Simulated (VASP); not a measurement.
# Cd2TeO (P4/mmm) in VASP: a series of runs

The runs below take Cd2TeO through relaxation of cell and atoms, with PBE.

Program: VASP 6.6.1. These are calculated values, not measurements. Logs are shortened: lines on timing, memory, paths and dates and some standing lists are left out, and cuts for length are marked.

## (1) The cell of the first run

The structure is tetragonal, space group P4/mmm (No. 123). The conventional cell has a = 4.529 Å, b = 4.529 Å, c = 4.721 Å, α = 90.00°, β = 90.00°, γ = 90.00°. Within 3.0 Å of Cd (site symmetry mmm) lie 2 O at 2.26 Å. Te (site symmetry 4/mmm) has 8 Cd at 3.27 Å and 8 O at 3.98 Å within 4.3 Å. O (site symmetry 4/mmm) has 4 Cd at 2.26 Å within 3.0 Å.

The cell was generated, and may not be a known phase.

## (2) Relaxation of cell and atoms, PBE

INCAR

```
SYSTEM = Cd2TeO
PREC = Accurate ; ENCUT = 600
EDIFF = 1E-7 ; ISMEAR = 0
SIGMA = 0.15 ; LREAL = .FALSE.
LASPH = .TRUE. ; NELM = 120
ALGO = Normal ; ISIF = 3
LWAVE = .FALSE. ; LCHARG = .FALSE.
GGA = PE ; IBRION = 2
NSW = 36 ; EDIFFG = -0.08
GGA_COMPAT = .FALSE. ; NELMIN = 4
```

KPOINTS

```
Automatic mesh
0
G
  3 3 3
  0 0 0
```

POSCAR

```
Cd2TeO
1.0
    4.5289010500      0.0000000000      0.0000000000
    0.0000000000      4.5289010500      0.0000000000
    0.0000000000      0.0000000000      4.7205905300
Cd Te O
2 1 1
Direct
    0.5000000000      0.0000000000      0.5000000000
    0.0000000000      0.5000000000      0.5000000000
    0.5000000000      0.5000000000      0.0000000000
    0.0000000000      0.0000000000      0.5000000000
```

Potentials or basis: VASP PAW PBE potentials, release 64 (Cd, Te, O).

On the command line:

```sh
$ cat potpaw_PBE.64/Cd/POTCAR potpaw_PBE.64/Te/POTCAR potpaw_PBE.64/O/POTCAR > POTCAR
$ mpirun -np 1 vasp_std > vasp.out
```

OUTCAR:

```text
SYSTEM = Cd2TeO
   PREC = Accurate
   ENCUT = 600
   EDIFF = 1E-7
   ISMEAR = 0
   LREAL = .FALSE.
   LASPH = .TRUE.
   NELM = 120
   ISIF = 3
   GGA = PE
   IBRION = 2
   NSW = 36
   EDIFFG = -0.08
   NELMIN = 4

 ion  position               nearest neighbor table
   1  0.500  0.000  0.500-   4 2.26   4 2.26   2 3.20   2 3.20   2 3.20   2 3.20   3 3.27   3 3.27
                             3 3.27   3 3.27
   2  0.000  0.500  0.500-   4 2.26   4 2.26   1 3.20   1 3.20   1 3.20   1 3.20   3 3.27   3 3.27
                             3 3.27   3 3.27
   3  0.500  0.500  0.000-   1 3.27   2 3.27   1 3.27   2 3.27   1 3.27   1 3.27   2 3.27   2 3.27

   4  0.000  0.000  0.500-   1 2.26   2 2.26   2 2.26   1 2.26

  LATTYP: Found a simple tetragonal cell.
 ALAT       =     4.5289010500
 C/A-ratio  =     1.0423258265

  Lattice vectors:

 A1 = (   4.5289010500,   0.0000000000,   0.0000000000)
 A2 = (   0.0000000000,   4.5289010500,   0.0000000000)
 A3 = (   0.0000000000,   0.0000000000,   4.7205905300)

Analysis of symmetry for initial positions (statically):
=====================================================================
 Subroutine PRICEL returns:
 Original cell was already a primitive cell.

 Routine SETGRP: Setting up the symmetry group for a
 simple tetragonal supercell.

 Subroutine GETGRP returns: Found 16 space group operations
 (whereof 16 operations were pure point group operations)
 out of a pool of 16 trial point group operations.

The static configuration has the point symmetry D_4h.

Analysis of symmetry for dynamics (positions and initial velocities):
=====================================================================
 Subroutine PRICEL returns:
 Original cell was already a primitive cell.

 Routine SETGRP: Setting up the symmetry group for a
 simple tetragonal supercell.

 Subroutine GETGRP returns: Found 16 space group operations
 (whereof 16 operations were pure point group operations)
 out of a pool of 16 trial point group operations.

The dynamic configuration has the point symmetry D_4h.

 Subroutine INISYM returns: Found 16 space group operations
 (whereof 16 operations are pure point group operations),
 and found     1 'primitive' translations

----------------------------------------------------------------------------------------

                                     Primitive cell

  volume of cell :      96.8238

  direct lattice vectors                    reciprocal lattice vectors
     4.528901050  0.000000000  0.000000000     0.220804118  0.000000000  0.000000000
     0.000000000  4.528901050  0.000000000     0.000000000  0.220804118  0.000000000
     0.000000000  0.000000000  4.720590530     0.000000000  0.000000000  0.211837903

  length of vectors
     4.528901050  4.528901050  4.720590530     0.220804118  0.220804118  0.211837903

  position of ions in fractional coordinates (direct lattice)
     0.500000000  0.000000000  0.500000000
     0.000000000  0.500000000  0.500000000
     0.500000000  0.500000000  0.000000000
     0.000000000  0.000000000  0.500000000

  ion indices of the primitive-cell ions
   primitive index   ion index
                 1           1
                 2           2
                 3           3
                 4           4

----------------------------------------------------------------------------------------

 KPOINTS: Automatic mesh

Automatic generation of k-mesh.
 Grid dimensions read from file:
 generate k-points for:    3    3    3

 Generating k-lattice:

  Cartesian coordinates                     Fractional coordinates (reciprocal lattice)
     0.073601373  0.000000000  0.000000000     0.333333333  0.000000000  0.000000000
     0.000000000  0.073601373  0.000000000     0.000000000  0.333333333  0.000000000
     0.000000000  0.000000000  0.070612634     0.000000000  0.000000000  0.333333333

  Length of vectors
     0.073601373  0.073601373  0.070612634

  Shift w.r.t. Gamma in fractional coordinates (k-lattice)
     0.000000000  0.000000000  0.000000000

 Subroutine IBZKPT returns following result:
 ===========================================

 Found      6 irreducible k-points:

 Following reciprocal coordinates:
            Coordinates               Weight
  0.000000  0.000000  0.000000      1.000000
  0.333333  0.000000  0.000000      4.000000
  0.333333  0.333333  0.000000      4.000000
  0.000000  0.000000  0.333333      2.000000
  0.333333  0.000000  0.333333      8.000000
  0.333333  0.333333  0.333333      8.000000
   k-points           NKPTS =      6   k-points in BZ     NKDIM =      6   number of bands    NBANDS=     22
   number of dos      NEDOS =    301   number of ions     NIONS =      4
   total plane-waves  NPLWV =  51840
   dimension x,y,z NGX =    36 NGY =   36 NGZ =   40
   dimension x,y,z NGXF=    72 NGYF=   72 NGZF=   80
   ions per type =               2   1   1
   NGX,Y,Z   is equivalent  to a cutoff of  13.21, 13.21, 14.09 a.u.
   NGXF,Y,Z  is equivalent  to a cutoff of  26.43, 26.43, 28.17 a.u.
 SYSTEM =  Cd2TeO
   PREC   = accura    normal or accurate (medium, high low for compatibility)
   ISTART =      0    job   : 0-new  1-cont  2-samecut
   ICHARG =      2    charge: 1-file 2-atom 10-const
   ISPIN  =      1    spin polarized calculation?
   LNONCOLLINEAR =      F non collinear calculations
   LSORBIT =      F    spin-orbit coupling
   LASPH  =      T    aspherical Exc in radial PAW
   ENCUT  =  600.0 eV  44.10 Ry    6.64 a.u.   9.05  9.05  9.43*2*pi/ulx,y,z
   NELM   =    120;   NELMIN=  4; NELMDL= -5     # of ELM steps
   EDIFF  = 0.1E-06   stopping-criterion for ELM
   LREAL  =      F    real-space projection
   EDIFFG = -.8E-01   stopping-criterion for IOM
   NSW    =     36    number of steps for IOM
   IBRION =      2    ionic relax: 0-MD 1-quasi-New 2-CG
   NFREE  =      1    steps in history (QN), initial steepest desc. (CG)
   ISIF   =      3    stress and relaxation
   ISYM   =      2    0-nonsym 1-usesym 2-fastsym
   POTIM  = 0.5000    time-step for ionic-motion
   TEBEG  =    0.0;   TEEND  =   0.0 temperature during run
   PSTRESS=    0.0 pullay stress
   NELECT =      36.0000    total number of electrons
   NUPDOWN=      -1.0000    fix difference up-down
   EMIN   =  10.00;   EMAX   =-10.00  energy-range for DOS
   EFERMI =   0.00;   METHOD = LEGACY
   ISMEAR =     0;   SIGMA  =   0.15  broadening in eV -4-tet -1-fermi 0-gaus
   EFERMI_NEDOS =   21; number of points for ismear=-14 and -15
   IALGO  =     38    algorithm
   IMIX   =      4    mixing-type and parameters
     AMIX     =   0.40;   BMIX     =  1.00
     AMIX_MAG =   1.60;   BMIX_MAG =  1.00
  volume/ion in A,a.u.               =      24.21       163.35
  Fermi-wavevector in a.u.,A,eV,Ry     =   1.177195  2.224576 18.854785  1.385788
  Thomas-Fermi vector in A             =   2.313546
   LORBIT       =      0    0 simple, 1 ext, 2 COOP (PROOUT), +10 PAW based schemes
   GGA     = PE    functional components
   LHFCALC =     F    Hartree Fock is set to
   AEXX    =    0.0000 exact exchange contribution
   IVDW    =     0    specifies the selected vdW correction
   LEPSILON=     F    determine dielectric tensor
   LRPA    =     F    only Hartree local field effects (RPA)
 conjugate gradient relaxation of ions
 non-spin polarized calculation
 Gauss-broadening in eV      SIGMA  =   0.15
  energy-cutoff  :      600.00
  volume of cell :       96.82
 maximum number of plane-waves:      3251
   NGX = 19   NGY = 19   NGZ = 19

--------------------------------------- Ionic step        1  -------------------------------------------

 number of electron      36.0000007 magnetization

 Free energy of the ion-electron system (eV)
  ---------------------------------------------------
  ext. energy  EPLUGINS =         0.00000000
  ---------------------------------------------------
  free energy    TOTEN  =       -11.27205698 eV

  energy without entropy =      -11.25797714  energy(sigma->0) =      -11.26501706

------------------------ aborting loop because EDIFF is reached ----------------------------------------

  FORCE on cell =-STRESS in cart. coord.  units (eV):
  Direction    XX          YY          ZZ          XY          YZ          ZX
  --------------------------------------------------------------------------------------
  -------------------------------------------------------------------------------------
  Total       -0.4336503     -0.4336503     -2.8471918      0.0000000      0.0000000     -0.0000000
  in kB       -7.1757655     -7.1757655    -47.1134930      0.0000000      0.0000000     -0.0000000
  external PRESSURE =     -20.4883413 kB  Pullay stress =       0.0000000 kB

 VOLUME and BASIS-vectors are now :
 -----------------------------------------------------------------------------
  energy-cutoff  :      600.00
  volume of cell :       96.82
      direct lattice vectors                 reciprocal lattice vectors
     4.528901050  0.000000000  0.000000000     0.220804118  0.000000000  0.000000000
     0.000000000  4.528901050  0.000000000     0.000000000  0.220804118  0.000000000
     0.000000000  0.000000000  4.720590530     0.000000000  0.000000000  0.211837903
[... 77 lines left out ...]
 POSITION                                       TOTAL-FORCE (eV/Angst)
 -----------------------------------------------------------------------------------
      2.24734      0.00000      2.24320         0.000000      0.000000      0.000000
     -0.00000      2.24734      2.24320        -0.000000      0.000000      0.000000
      2.24734      2.24734     -0.00000        -0.000000      0.000000      0.000000
     -0.00000      0.00000      2.24320         0.000000      0.000000      0.000000
 -----------------------------------------------------------------------------------
    total drift:                                0.000000      0.000000      0.000000

  FREE ENERGIE OF THE ION-ELECTRON SYSTEM (eV)
  ---------------------------------------------------
  free  energy   TOTEN  =       -11.3532621254 eV

  energy  without entropy=      -11.3389828393  energy(sigma->0) =      -11.34612248

--------------------------------------- Ionic step        4  -------------------------------------------

 number of electron      35.9999994 magnetization

 Free energy of the ion-electron system (eV)
  ---------------------------------------------------
  ext. energy  EPLUGINS =         0.00000000
  ---------------------------------------------------
  free energy    TOTEN  =       -11.37189849 eV

  energy without entropy =      -11.35704474  energy(sigma->0) =      -11.36447161

 E-fermi :   2.4142     XC(G=0):  -9.7527

 val. band max:        2.2700414995   @ k =   0.3333   0.0000   0.3333
 cond. band min:       3.6590483988   @ k =   0.3333   0.0000   0.3333
 fundamental gap:      1.3890068993
 Fermi energy:         2.4142374096

 k-point     1 :       0.0000    0.0000    0.0000
  band No.  band energies     occupation
      1     -14.5506      2.00000
      2      -8.3423      2.00000
      3      -5.8469      2.00000
      4      -5.7210      2.00000
      5      -5.4975      2.00000
      6      -5.4975      2.00000
[... 14 lines left out ...]
     21       7.4494      0.00000
     22      10.0615      0.00000
[... 145 lines left out ...]
 POSITION                                       TOTAL-FORCE (eV/Angst)
 -----------------------------------------------------------------------------------
      2.27707      0.00000      2.20544         0.000000      0.000000      0.000000
      4.55413      2.27707      2.20544         0.000000      0.000000      0.000000
      2.27707      2.27707      4.41088        -0.000000     -0.000000      0.000000
      0.00000      0.00000      2.20544        -0.000000     -0.000000      0.000000
 -----------------------------------------------------------------------------------
    total drift:                                0.000000     -0.000000      0.000000

  FREE ENERGIE OF THE ION-ELECTRON SYSTEM (eV)
  ---------------------------------------------------
  free  energy   TOTEN  =       -11.3718984897 eV

  energy  without entropy=      -11.3570447364  energy(sigma->0) =      -11.36447161

 reached required accuracy - stopping structural energy minimisation
```

Wall time 50 s (1 thread of Intel Xeon (Emerald Rapids), shared host); peak memory 0.24 GiB.

What came out:

- Free energy: -11.3719 eV
- Relaxed volume: 22.87 Å³/atom
- Relaxed cell: a = 4.554 Å, b = 4.554 Å, c = 4.411 Å, α = 90.00°, β = 90.00°, γ = 90.00°
- Space group after relaxing (to 0.1 Å): P4/mmm (No. 123)
- Energy gained by relaxing: 25.0 meV/atom
- Ionic steps: 4
- Pressure after relaxing: -0.2 GPa
- Band gap on the k mesh: zero (bands 18 and 19 overlap by 0.30 eV)

The path:
```
step  energy change (eV)  largest force (eV/Å)  pressure (GPa)  volume (Å³)
   1              0.0000                0.0000           -2.05        96.82
   2             -0.0715                0.0000           -0.03        92.52
   3             -0.0812                0.0000            1.06        90.64
   4             -0.0998                0.0000           -0.16        91.48
```

Final structure:
```
Cd Te O
1.0
     4.55413    0.00000    0.00000
     0.00000    4.55413    0.00000
     0.00000    0.00000    4.41088
Cd Te O
2 1 1
Direct
  0.50000 0.00000 0.50000
  0.00000 0.50000 0.50000
  0.50000 0.50000 0.00000
  0.00000 0.00000 0.50000
```

Levels at points of the mesh, in eV from the Fermi level:
```tsv
k point	band 14	band 15	band 16	band 17	band 18	band 19	band 20	band 21	band 22
(0.00, 0.00, 0.00)	-3.40	-2.29	-0.64	-0.64	-0.51	-0.45	1.48	5.04	7.65
```

Caveat: the k points lie up to 0.47 Å⁻¹ apart in the final cell; semilocal functionals underestimate gaps, and a narrow one can read as zero; spin-orbit coupling is left out, which moves the levels of the heavy elements.

## (3) Relaxation of cell and atoms, PBE

This run uses another cell than the first one, of 22.09 Å³/atom.

INCAR

```
SYSTEM = Cd2TeO
ALGO     = Normal         ! electronic algorithm
EDIFF    = 1E-7           ! SCF threshold, eV
EDIFFG   = -0.08          ! ionic threshold
ENCUT    = 600            ! plane-wave cutoff, eV
GGA      = PE             ! functional
GGA_COMPAT= .False.      
IBRION   = 2              ! ionic algorithm
ISIF     = 3              ! what is computed and relaxed
ISMEAR   = 0              ! smearing method
LASPH    = .True.         ! aspherical terms in the spheres
LCHARG   = .False.        ! write CHGCAR
LREAL    = .False.        ! projectors in reciprocal space
LWAVE    = .False.        ! write WAVECAR
NELM     = 120            ! most SCF steps
NELMIN   = 4            
NSW      = 36             ! ionic steps
PREC     = Accurate       ! precision mode
SIGMA    = 0.15           ! smearing width, eV
```

KPOINTS

```
k-points
0
Gamma
  4 4 3
  0 0 0
```

POSCAR

```
Cd2TeO
1.0
    3.9690667900      0.0000000000      0.0000000000
    0.0000000000      3.9690667900      0.0000000000
    0.0000000000      0.0000000000      5.6091925200
Cd Te O
2 1 1
Direct
    0.0000000000      0.0000000000      0.5000000000
    0.5000000000      0.5000000000      0.0000000000
    0.0000000000      0.0000000000      0.0000000000
    0.5000000000      0.5000000000      0.5000000000
```

Potentials or basis: VASP PAW PBE potentials, release 64 (Cd, Te, O).

On the command line:

```sh
$ cat potpaw_PBE.64/Cd/POTCAR potpaw_PBE.64/Te/POTCAR potpaw_PBE.64/O/POTCAR > POTCAR
$ mpirun -np 1 vasp_std > vasp.out
```

It took 52 s on 1 thread of Intel Xeon (Emerald Rapids), shared host; peak memory 0.24 GiB.

The run converged. Its results:

```
Free energy                           : -10.3030 eV
Relaxed volume                        : 22.31 Å³/atom
Relaxed cell                          : a = 4.034 Å, b = 4.034 Å, c = 5.484 Å, α = 90.00°, β = 90.00°, γ = 90.00°
Space group after relaxing (to 0.1 Å) : P4/mmm (No. 123)
Energy gained by relaxing             : 6.8 meV/atom
Ionic steps                           : 3
Pressure after relaxing               : -0.3 GPa
Band gap on the k mesh                : zero (bands 18 and 19 overlap by 1.32 eV)
```

Stress tensor (GPa, compression positive):
```
-0.27  0.00  0.00
 0.00 -0.27  0.00
 0.00  0.00 -0.44
```

Step by step:
```csv
step,energy change (eV),largest force (eV/Å),pressure (GPa),volume (Å³)
1,0.0000,0.0000,0.33,88.36
2,-0.0230,0.0000,-0.14,88.93
3,-0.0272,0.0000,-0.33,89.26
```

Final structure:
```xyz
4
Lattice="4.0343 0.0000 0.0000 0.0000 4.0343 0.0000 0.0000 0.0000 5.4840" Properties=species:S:1:pos:R:3 pbc="T T T"
Cd    0.0000    0.0000    2.7420
Cd    2.0172    2.0172    0.0000
Te    0.0000    0.0000    0.0000
O     2.0172    2.0172    2.7420
```

Levels at points of the mesh, in eV from the Fermi level:
```
           k point  band 16  band 17  band 18  band 19  band 20  band 21
(0.00, 0.00, 0.00)    -0.88    -0.86    -0.66    -0.66     0.33     5.00
(0.50, 0.00, 0.00)    -1.64    -0.60    -0.20     1.99     3.88     4.17
(0.50, 0.50, 0.00)    -1.48    -1.39    -1.39    -1.32     0.63     5.78
```

Caveat: the k points lie up to 0.39 Å⁻¹ apart in the final cell, too coarse for converged energies and pressures of a metal; spin-orbit coupling is left out, which moves the levels of the heavy elements.

The gap in the log of VASP goes by the Fermi energy; the results here count the filled bands.